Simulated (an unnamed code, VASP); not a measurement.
Two plane-wave programs on Be5Ir

```
CELL_PARAMETERS angstrom
-0.00064 -0.00027 3.52763
4.18856 0.00089 0.00114
0.00166 7.30303 0.00105
ATOMIC_POSITIONS crystal
Be 0.00000 0.99865 0.33255
Be 0.00000 0.49975 0.83199
Be 0.00001 0.49849 0.16735
Be 0.99999 0.99927 0.66791
Be 0.49999 0.89714 0.50056
Be 0.50001 0.39738 0.99954
Be 0.50000 0.30116 0.30112
Be 0.50001 0.80472 0.80310
Be 0.50001 0.80122 0.19893
Be 0.49998 0.30464 0.69704
Ir 0.99996 0.49869 0.49943
Ir 0.00004 0.99890 0.00048
```

Change from the starting cell: cell x2, atoms moved at random (sigma 0.15 Å) and cell strained at random (1.5 %), then relaxed without symmetry.

Alike in both runs: functional PBE; k mesh 6 × 6 × 4; occupations gaussian, width 0.2 eV; no spin polarisation.

The unnamed code relaxed the structure, and its values are those at the end. VASP's run is a single point on that final structure, the one shown.

|  | VASP | unnamed code |
| --- | --- | --- |
| version | VASP 6.6.1 | unnamed code |
| potentials or method | VASP PAW PBE potentials, release 64 (Be, Ir), cutoff 520 eV | scalar-relativistic, plane waves, PAW |
| valence electrons in the cell | 38 | 54 |

The unnamed code gave:

```
gap on the k mesh at the Fermi level (eV) : none
pressure (GPa)                            : 0.0
```

What did VASP give for the same quantities?

gap on the k mesh at the Fermi level (eV): none; pressure (GPa): 0.1.

A gap of «none» marks a metal or a gap that the smearing closes. The functional is the same, so the differences come from potentials, cutoffs and numerics. VASP's potentials hold 38 valence electrons a cell and the unnamed code's 54, so a difference there can come from the potentials and not from the codes.

Neither program's run includes spin-orbit coupling.

How long it took:

|  | unnamed code | VASP |
| --- | --- | --- |
| wall time | 210 s | not given |
| run on | 1 thread | 1 core |
| processor | Intel Xeon at 2.8 GHz (Skylake/Cascade Lake) | AMD EPYC 9R45 (Zen 5) |
| launch command | `dft run input.yaml --threads 1 --pin off --max-ram 2560MiB --backend cpu --events-out ev --progress --plain --runs-dir out` | `mpirun -np 1 vasp_std > vasp.out` |

Each time is that of a single run on a host shared with other jobs, which can slow it. The unnamed code's time covers its whole relaxation, of 8 steps. The unnamed code was a development build. These times show the scale of the cost.
